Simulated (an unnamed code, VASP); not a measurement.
**AlNi in VASP and in the unnamed code**

```xyz
6
Lattice="0.0000 -2.8931 0.0000 0.0000 0.0000 -2.8931 14.6793 0.0000 0.0000" Properties=species:S:1:pos:R:3 pbc="T T T"
Al    7.9558    0.0000   -2.8931
Al    2.1697    0.0000   -2.8931
Al    5.0628    0.0000   -2.8931
Ni    0.7231   -1.4465   -1.4465
Ni    3.6162   -1.4465   -1.4465
Ni    6.5093   -1.4465   -1.4465
```

Alike in both runs: task single point; functional PBE; k mesh 20 × 20 × 7; occupations gaussian, width 0.15 eV; no spin polarisation.

```csv
,VASP,unnamed code
version,VASP 6.6.1,unnamed code
potentials or method,"VASP PAW PBE potentials, release 64 (Al, Ni)","scalar-relativistic, plane waves, PAW"
plane-wave cutoff (eV),520,420
valence electrons in the cell,39,63
```

```csv
,VASP,unnamed code,unnamed code less VASP
gap on the k mesh at the Fermi level (eV),none,none,-
rms of the force components (eV/Å),0.299,0.303,+0.0042
```

Atom by atom the forces differ by 0.004 eV/Å (rms over components). A gap of «none» marks a metal or a gap that the smearing closes. The functional is the same, so the differences come from potentials, cutoffs and numerics. VASP's potentials hold 39 valence electrons a cell and the unnamed code's 63, so a difference there can come from the potentials and not from the codes.

Run times:

- unnamed code: 29 s of wall time on 2 threads of an Intel Xeon 6975P-C (Granite Rapids), started by `dft run input.yaml --threads 2 --pin off --max-ram 5120MiB --backend cpu --events-out ev --progress --plain --runs-dir out`.

Each run was timed once on a shared host, so it is rough. A run may also have computed things that aren't shown. The unnamed code was a development build. These times show the scale of the cost.
